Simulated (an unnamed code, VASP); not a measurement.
# MgF2 in VASP and in the unnamed code

```
Mg F
1.0
     4.69796    0.00000    0.00000
     0.00000    4.69796    0.00000
     0.00000    0.00000    3.09259
Mg F
2 4
Cartesian
  0.0000 0.0000 0.0000
  2.3490 2.3490 1.5463
  1.4261 1.4261 0.0000
  0.9228 3.7751 1.5463
  3.2718 3.2718 0.0000
  3.7751 0.9228 1.5463
```

Alike in both runs: functional PBE; k mesh 6 × 6 × 10; occupations gaussian, width 0.05 eV; no spin polarisation.

The unnamed code relaxed the structure, and its values are those at the end. VASP's run is a single point on that final structure, the one shown.

|  | VASP | unnamed code |
| --- | --- | --- |
| version | VASP 6.6.1 | unnamed code |
| potentials or method | VASP PAW PBE potentials, release 64 (Mg_sv, F) | scalar-relativistic, plane waves, PAW |
| plane-wave cutoff (eV) | 840 | 420 |
| valence electrons in the cell | 48 | 48 |

|  | VASP | unnamed code | unnamed code less VASP |
| --- | --- | --- | --- |
| gap on the k mesh at the Fermi level (eV) | 6.82 | 6.84 | +0.016 |
| least direct gap on the mesh (eV) | 6.82 | 6.84 | +0.016 |
| pressure (GPa) | 0.0 | 0.0 | +0.01 |
| rms of the force components (eV/Å) | 0.004 | 0.000 | -0.0040 |

How long it took:

- unnamed code: 10 s of wall time on 4 threads of an Arm Neoverse V2, started by `dft run input.yaml --threads 4 --pin off --max-ram 7168MiB --backend cpu --events-out ev --progress --plain --runs-dir out`.

Each run was timed once on a shared host, so it is rough. The unnamed code's time covers its whole relaxation, of 8 steps. The unnamed code was a development build.
